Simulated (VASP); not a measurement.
Input of a VASP 6.6.1 run:

Contents of INCAR:

```
PREC = Accurate
ENCUT = 520
EDIFF = 1E-6
ISMEAR = 0
SIGMA = 0.04
LREAL = False
LASPH = True
NELM = 120
ALGO = Normal
ISIF = 2
LWAVE = False
LCHARG = True
LDIPOL = True
IDIPOL = 3
DIPOL = 0.5 0.5 0.500
GGA = PE
IVDW = 12
LELF = True
LVHAR = True
LVACPOTAV = True
NBANDS = 21
GGA_COMPAT = False
NELMDL = -8
```

File KPOINTS:

```
regular mesh
0
Gamma
  12 12 1
```

POSCAR

```
GaSiCN
1.0
    3.1488880277      0.0000000000      0.0000000000
   -1.5744440138      2.7270170256      0.0000000000
    0.0000000000      0.0000000000     18.2000000000
Ga N Si C
1 1 1 1
Direct
    0.3333333333      0.6666666667      0.3944359396
    0.6666666667      0.3333333333      0.3936565932
    0.0000000000      0.0000000000      0.6058244735
    0.6666666667      0.3333333333      0.6060829937
```

Potentials or basis: VASP PAW PBE potentials, release 64 (Ga_d, N, Si, C).

The run is started by

```sh
$ cat potpaw_PBE.64/Ga_d/POTCAR potpaw_PBE.64/N/POTCAR potpaw_PBE.64/Si/POTCAR potpaw_PBE.64/C/POTCAR > POTCAR
$ mpirun -np 1 vasp_std > vasp.out
```

(1) Estimate the dispersion energy per atom.

(2) Predict the band gap on the k mesh.

## Answers

(1) -0.143 eV.

(2) 2.07 eV (least direct gap 2.19 eV).

Timing: the PBE+D3(BJ) single point behind this (4 atoms in its input) took 2.4 min on one MPI rank of virtual AMD Turin. The host was shared, so the time is rough.
